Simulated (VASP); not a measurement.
Set up this calculation in VASP 6.6.1, as the native input.

| Item | Value |
| --- | --- |
| Task | single point |
| Functional | PBE |
| Potentials or basis | VASP PAW PBE potentials, release 64 (Be, Y_sv) |
| Cutoff | 600 eV |
| k mesh | 6 × 6 × 6 |
| Occupations | gaussian, width 0.0636 eV |
| Spin | non-collinear spin, zero start, spin-orbit coupling |
| Starting moments | [[0.0, 0.0, 0.0], [0.0, 0.0, 0.0]] μB |
| Dipole correction | no |
| Further INCAR settings | ALGO = Normal; EDIFF = 1e-06; NBANDS = 25 |

The structure of YBe lies in POSCAR:

```
YBe
1.0
    0.0000000000      2.8419161793      2.8419161793
    2.8419161793      0.0000000000      2.8419161793
    2.8419161793      2.8419161793      0.0000000000
Be Y
1 1
Direct
    0.5000000000      0.5000000000      0.5000000000
    0.0000000000      0.0000000000      0.0000000000
```

These files were run (other wordings do the same):

INCAR

```
ALGO = Normal
EDIFF = 1E-6
ENCUT = 600
GGA = PE
GGA_COMPAT = False
ISIF = 2
ISMEAR = 0
LASPH = True
LCHARG = True
LMAXMIX = 4
LNONCOLLINEAR = True
LORBIT = 11
LORBMOM = True
LREAL = False
LSORBIT = True
LVHAR = True
LWAVE = False
MAGMOM = 0 0 0 0 0 0
NBANDS = 25
NELM = 200
PREC = Accurate
SIGMA = 0.0636
```

KPOINTS

```
k-points
0
Gamma
  6 6 6
```

Potentials or basis: VASP PAW PBE potentials, release 64 (Be, Y_sv).

The run is started by

```console
$ cat potpaw_PBE.64/Be/POTCAR potpaw_PBE.64/Y_sv/POTCAR > POTCAR
$ mpirun -np 1 vasp_ncl > vasp.out
```

Results of the run:

```
Pressure                                              : 0.0 GPa
Net moment                                            : 0.00 μB per cell
Valence electrons inside the program's atomic spheres : Be 0.93; Y 9.45
```

It took 88 s on 1 thread of Intel Xeon 8481C, on a shared host, peak memory 0.33 GiB.
